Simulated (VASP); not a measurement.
# ZnSe (F-43m) in VASP: notebook

The runs below take ZnSe through elastic constants, with LDA.

Everything below comes from runs of VASP 6.6.1. Logs are shortened: lines on timing, memory, paths and dates and some standing lists are left out, and cuts for length are marked.

**1. The cell of the first run**

Symmetry: F-43m, No. 216, cubic system. Conventional cell: a = 5.298 Å, b = 5.298 Å, c = 5.298 Å, α = 90.00°, β = 90.00°, γ = 90.00°. Within 3.0 Å of Zn (site symmetry -43m) lie 4 Se at 2.29 Å. Se (site symmetry -43m) has 4 Zn at 2.29 Å within 3.0 Å.

**2. Elastic constants, LDA**

Input file INCAR:

```
SYSTEM = ZnSe
ALGO = Normal
EDIFF = 1E-8
ENCUT = 600
GGA = CA
IBRION = 6
ISIF = 3
ISMEAR = 0
LASPH = .True.
LCHARG = .False.
LREAL = .False.
LWAVE = .False.
NELM = 60
NFREE = 2
NSW = 1
POTIM = 0.015
PREC = Accurate
SIGMA = 0.01
```

Input file KPOINTS:

```
k-points
0
Gamma
  8 8 8
  0 0 0
```

Input file POSCAR:

```
ZnSe
1.0
    0.0000000000      2.6489593631      2.6489593631
    2.6489593631      0.0000000000      2.6489593631
    2.6489593631      2.6489593631      0.0000000000
Zn Se
1 1
Direct
    0.0000000000      0.0000000000      0.0000000000
    0.7500000000      0.7500000000      0.7500000000
```

Potentials or basis: VASP PAW LDA potentials, release 64 (Zn, Se).

Run with:

```bash
$ cat potpaw_LDA.64/Zn/POTCAR potpaw_LDA.64/Se/POTCAR > POTCAR
$ mpirun -np 1 vasp_std > vasp.out
```

OUTCAR:

```text
SYSTEM = ZnSe
   EDIFF = 1E-8
   ENCUT = 600
   GGA = CA
   IBRION = 6
   ISIF = 3
   ISMEAR = 0
   LASPH = .True.
   LREAL = .False.
   NELM = 60
   NFREE = 2
   NSW = 1
   POTIM = 0.015
   PREC = Accurate

 ion  position               nearest neighbor table
   1  0.000  0.000  0.000-   2 2.29   2 2.29   2 2.29   2 2.29
   2  0.750  0.750  0.750-   1 2.29   1 2.29   1 2.29   1 2.29

  LATTYP: Found a face centered cubic cell.
 ALAT       =     5.2979187262

  Lattice vectors:

 A1 = (   0.0000000000,   2.6489593631,   2.6489593631)
 A2 = (   2.6489593631,   0.0000000000,   2.6489593631)
 A3 = (   2.6489593631,   2.6489593631,   0.0000000000)

Analysis of symmetry for initial positions (statically):
=====================================================================
 Subroutine PRICEL returns:
 Original cell was already a primitive cell.

 Routine SETGRP: Setting up the symmetry group for a
 face centered cubic supercell.

 Subroutine GETGRP returns: Found 24 space group operations
 (whereof 24 operations were pure point group operations)
 out of a pool of 48 trial point group operations.

The static configuration has the point symmetry T_d .

Analysis of symmetry for dynamics (positions and initial velocities):
=====================================================================
 Subroutine PRICEL returns:
 Original cell was already a primitive cell.

 Routine SETGRP: Setting up the symmetry group for a
 face centered cubic supercell.

 Subroutine GETGRP returns: Found 24 space group operations
 (whereof 24 operations were pure point group operations)
 out of a pool of 48 trial point group operations.

The dynamic configuration has the point symmetry T_d .

 Subroutine INISYM returns: Found 24 space group operations
 (whereof 24 operations are pure point group operations),
 and found     1 'primitive' translations

----------------------------------------------------------------------------------------

                                     Primitive cell

  volume of cell :      37.1754

  direct lattice vectors                    reciprocal lattice vectors
     0.000000000  2.648959363  2.648959363    -0.188753367  0.188753367  0.188753367
     2.648959363  0.000000000  2.648959363     0.188753367 -0.188753367  0.188753367
     2.648959363  2.648959363  0.000000000     0.188753367  0.188753367 -0.188753367

  length of vectors
     3.746194257  3.746194257  3.746194257     0.326930423  0.326930423  0.326930423

  position of ions in fractional coordinates (direct lattice)
     0.000000000  0.000000000  0.000000000
     0.750000000  0.750000000  0.750000000

  ion indices of the primitive-cell ions
   primitive index   ion index
                 1           1
                 2           2

----------------------------------------------------------------------------------------

 KPOINTS: k-points

Automatic generation of k-mesh.
 Grid dimensions read from file:
 generate k-points for:    8    8    8

 Generating k-lattice:

  Cartesian coordinates                     Fractional coordinates (reciprocal lattice)
    -0.023594171  0.023594171  0.023594171     0.125000000  0.000000000  0.000000000
     0.023594171 -0.023594171  0.023594171     0.000000000  0.125000000  0.000000000
     0.023594171  0.023594171 -0.023594171     0.000000000  0.000000000  0.125000000

[... 107 lines left out ...]

------------------------ aborting loop because EDIFF is reached ----------------------------------------

  FORCE on cell =-STRESS in cart. coord.  units (eV):
  Direction    XX          YY          ZZ          XY          YZ          ZX
  --------------------------------------------------------------------------------------
  -------------------------------------------------------------------------------------
  Total        3.6215504      3.6215504      3.6215504     -0.0000000      0.0000000      0.0000000
  in kB      156.0807112    156.0807112    156.0807112     -0.0000000      0.0000000      0.0000000
  external PRESSURE =     156.0807112 kB  Pullay stress =       0.0000000 kB
[... 89 lines left out ...]
  FREE ENERGIE OF THE ION-ELECTRON SYSTEM (eV)
  ---------------------------------------------------
  free  energy   TOTEN  =        -7.0512656757 eV

  energy  without entropy=       -7.0512656757  energy(sigma->0) =       -7.05126568

[... ionic steps 4 to 14 ...]

--------------------------------------- Ionic step       15  -------------------------------------------

 number of electron      17.9999996 magnetization

------------------------ aborting loop because EDIFF is reached ----------------------------------------
[... 67 lines left out ...]
--------------------------------------- Ionic step       17  -------------------------------------------

 number of electron      17.9999988 magnetization

 Free energy of the ion-electron system (eV)
  ---------------------------------------------------
  ext. energy  EPLUGINS =         0.00000000
  ---------------------------------------------------
  free energy    TOTEN  =        -7.10855165 eV

  energy without entropy =       -7.10855165  energy(sigma->0) =       -7.10855165

 E-fermi :   3.6140     XC(G=0): -10.6275

 val. band max:        3.5359643528   @ k =   0.0000   0.0000   0.0000
 cond. band min:       5.4742836654   @ k =   0.0000   0.0000   0.0000
 fundamental gap:      1.9383193126
 Fermi energy:         3.6139900263

 k-point     1 :       0.0000    0.0000    0.0000
  band No.  band energies     occupation
      1     -11.2951      2.00000
      2      -4.1329      2.00000
      3      -4.1196      2.00000
      4      -4.1060      2.00000
      5      -3.5538      2.00000
      6      -3.5536      2.00000
      7       3.5012      2.00000
      8       3.5196      2.00000
      9       3.5360      2.00000
     10       5.4743      0.00000
     11       9.0803      0.00000
     12       9.0927      0.00000
     13       9.1069      0.00000
[... 354 lines left out ...]
  band No.  band energies     occupation
      1      -9.9050      2.00000
      2      -4.0008      2.00000
      3      -3.9281      2.00000
      4      -3.6408      2.00000
      5      -3.5455      2.00000
      6      -3.2287      2.00000
      7      -2.6795      2.00000
      8       0.3082      2.00000
      9       1.4402      2.00000
     10       8.1618      0.00000
     11       8.6755      0.00000
     12      11.3503      0.00000
     13      12.6842      0.00000

 [... further k-points ...]
[... 5 lines left out ...]
  --------------------------------------------------------------------------------------
  -------------------------------------------------------------------------------------
  Total        3.6212473      3.6253935      3.6253935      0.0000000     -0.2018021      0.0000000
  in kB      156.0676475    156.2463406    156.2463406      0.0000000     -8.6972191      0.0000000
  external PRESSURE =     156.1867762 kB  Pullay stress =       0.0000000 kB
[... 17 lines left out ...]
  FREE ENERGIE OF THE ION-ELECTRON SYSTEM (eV)
  ---------------------------------------------------
  free  energy   TOTEN  =        -7.1085516490 eV

  energy  without entropy=       -7.1085516490  energy(sigma->0) =       -7.10855165

 INTERNAL STRAIN TENSORS FROM STRAINED CELLS
 ============================================

 INTERNAL STRAIN TENSOR FOR ION    1 for displacements in x,y,z  (eV/Angst):
          X           Y           Z          XY          YZ          ZX
  --------------------------------------------------------------------------------
  x     0.00000     0.00000     0.00000     0.00000   -13.45319     0.00000
  y    -0.00000    -0.00000     0.00000     0.00000     0.00000   -13.45407
  z    -0.00000     0.00000     0.00000   -13.45400     0.00000     0.00000

 INTERNAL STRAIN TENSORS FROM DISPLACED ATOMS
 ============================================

 INTERNAL STRAIN TENSOR FOR ION    1 for displacements in x,y,z  (eV/Angst):
          X           Y           Z          XY          YZ          ZX
  --------------------------------------------------------------------------------
  x     0.00000     0.00000     0.00000     0.00000   -13.45249     0.00000
  y    -0.00000     0.00000    -0.00000     0.00000     0.00000   -13.45249
  z     0.00000     0.00000     0.00000   -13.45249     0.00000     0.00000

 INTERNAL STRAIN TENSOR FOR ION    2 for displacements in x,y,z  (eV/Angst):
          X           Y           Z          XY          YZ          ZX
  --------------------------------------------------------------------------------
  x     0.00000     0.00000     0.00000     0.00000    13.45478     0.00000
  y     0.00000     0.00000     0.00000     0.00000     0.00000    13.45478
  z     0.00000     0.00000     0.00000    13.45478     0.00000     0.00000

 Eigenvectors and eigenvalues of the dynamical matrix
 ----------------------------------------------------

   1 f  =    8.376720 THz    52.632482 2PiTHz  279.417292 cm-1    34.643313 meV
             X         Y         Z           dx          dy          dz
      0.000000  0.000000  0.000000     0.000000    0.739023    0.000000
      3.973439  3.973439  3.973439     0.000000   -0.673680    0.000000
[... 21 lines left out ...]
   6 f/i=    0.007143 THz     0.044880 2PiTHz    0.238261 cm-1     0.029541 meV
             X         Y         Z           dx          dy          dz
      0.000000  0.000000  0.000000     0.000000    0.000000   -0.673680
      3.973439  3.973439  3.973439     0.000000    0.000000   -0.739023

--------------------------------------------------------------------------------------------------------

 ELASTIC MODULI CONTR FROM IONIC RELAXATION (kBar)
 Direction    XX          YY          ZZ          XY          YZ          ZX
 --------------------------------------------------------------------------------
 XX          -0.0000     -0.0000     -0.0000      0.0000      0.0000     -0.0000
 YY          -0.0000     -0.0000     -0.0000      0.0000      0.0000      0.0000
 ZZ          -0.0000     -0.0000     -0.0000      0.0000      0.0000     -0.0000
 XY           0.0000      0.0000      0.0000   -759.4784      0.0000      0.0000
 YZ           0.0000      0.0000      0.0000      0.0000   -759.4784      0.0000
 ZX          -0.0000      0.0000     -0.0000      0.0000      0.0000   -759.4784
 --------------------------------------------------------------------------------

 TOTAL ELASTIC MODULI (kBar)
 Direction    XX          YY          ZZ          XY          YZ          ZX
 --------------------------------------------------------------------------------
 XX        1404.8111   1116.5840   1116.5840      0.0000      0.0000     -0.0000
 YY        1116.5840   1404.8111   1116.5840     -0.0000      0.0000      0.0000
 ZZ        1116.5840   1116.5840   1404.8111      0.0000      0.0000     -0.0000
 XY           0.0000     -0.0000      0.0000    388.8105      0.0000     -0.0000
 YZ           0.0000      0.0000      0.0000      0.0000    388.8105     -0.0000
 ZX          -0.0000      0.0000     -0.0000     -0.0000     -0.0000    388.8105
 --------------------------------------------------------------------------------
```

It took 6.2 min on 1 thread of Intel Xeon 6975P-C (Granite Rapids), shared host; peak memory 0.28 GiB.

Results:

```yaml
Elastic_constants_C11_C12_C44: 156, 127, 39 GPa
Voigt_bulk_modulus: 137 GPa
Highest_phonon_frequency_at_Γ_LO-TO_splitting_left_out: 279 cm⁻¹
```

Phonon frequencies in cm⁻¹ (negative: imaginary):
| q point | frequencies |
| --- | --- |
| (0.000, 0.000, 0.000) | 0 0 0 279 279 279 |

Elastic tensor in Voigt notation (GPa, in the Cartesian axes of the cell as first typed):
```
156 127 127   0   0   0
127 156 127   0   0   0
127 127 156   0   0   0
  0   0   0  39   0   0
  0   0   0   0  39   0
  0   0   0   0   0  39
```

Clamped-ion elastic tensor (GPa):
```
156 127 127   0   0   0
127 156 127   0   0   0
127 127 156   0   0   0
  0   0   0 115   0   0
  0   0   0   0 115   0
  0   0   0   0   0 115
```

Pressure term: the cell is under a pressure of 15.6 GPa, the mean of the first three numbers on the first "in kB" line of OUTCAR. With IBRION = 6, VASP's tables follow a convention in which the nine constants of the upper-left block (C11, C12, …, C33) lack the cell's pressure, while stability, moduli and sound speeds follow from the slopes of stress against strain, which include it. So 15.6 GPa was added to those nine, and the others, such as C44, are unchanged. That makes C11 156 GPa in place of 140, and the Voigt bulk modulus 137 GPa in place of 121. The table in the OUTCAR excerpt is as VASP printed it.

Caveat: the cell is under stress, which shifts elastic constants.

**3. Elastic constants, LDA**

This run uses another cell than the first one, of 19.35 Å³/atom.

Input file INCAR:

```
PREC     = Accurate       # precision mode
ENCUT    = 600            # plane-wave cutoff, eV
EDIFF    = 1E-8           # SCF threshold, eV
ISMEAR   = 0              # smearing method
SIGMA    = 0.01           # smearing width, eV
LREAL    = F              # projectors in reciprocal space
LASPH    = T              # aspherical terms in the spheres
NELM     = 100            # most SCF steps
ALGO     = Normal         # electronic algorithm
ISIF     = 3              # what is computed and relaxed
LWAVE    = F              # write WAVECAR
LCHARG   = T              # write CHGCAR
GGA      = CA             # functional
NBANDS   = 16             # bands
IBRION   = 6              # ionic algorithm
NFREE    = 2            
POTIM    = 0.015          # step
NSW      = 1              # ionic steps
```

Input file KPOINTS:

```
Automatic mesh
0
Gamma
  8 8 8
```

Input file POSCAR:

```
ZnSe
1.0
    0.0000000000      2.6845291556      2.6845291556
    2.6845291556      0.0000000000      2.6845291556
    2.6845291556      2.6845291556      0.0000000000
Zn Se
1 1
Direct
    0.0000000000      0.0000000000      0.0000000000
    0.7500000000      0.7500000000      0.7500000000
```

Potentials or basis: VASP PAW LDA potentials, release 64 (Zn, Se).

Run with:

```bash
$ cat potpaw_LDA.64/Zn/POTCAR potpaw_LDA.64/Se/POTCAR > POTCAR
$ mpirun -np 1 vasp_std > vasp.out
```

Wall time 7.7 min (1 thread of Intel Xeon 6975P-C (Granite Rapids), shared host); peak memory 0.31 GiB.

It converged, with:

```
Elastic constants C11, C12, C44                         : 139, 106, 42 GPa
Voigt bulk modulus                                      : 117 GPa
Highest phonon frequency at Γ, LO-TO splitting left out : 263 cm⁻¹
```

Phonon frequencies in cm⁻¹ (negative: imaginary):
```tsv
q point	frequencies
(0.000, 0.000, 0.000)	0 0 0 263 263 263
```

Elastic tensor in Voigt notation (GPa, in the Cartesian axes of the cell as first typed):
```
139 106 106   0   0   0
106 139 106   0   0   0
106 106 139   0   0   0
  0   0   0  42   0   0
  0   0   0   0  42   0
  0   0   0   0   0  42
```

Clamped-ion elastic tensor (GPa):
```
139 106 106   0   0   0
106 139 106   0   0   0
106 106 139   0   0   0
  0   0   0 100   0   0
  0   0   0   0 100   0
  0   0   0   0   0 100
```

Pressure term: here the cell is under a pressure of 10.5 GPa, so 10.5 GPa was added to the nine constants of the upper-left block (C11, C12, …, C33). That makes C11 139 GPa in place of 128, and the Voigt bulk modulus 117 GPa in place of 106.

Caveat: the cell is under stress, which shifts elastic constants.
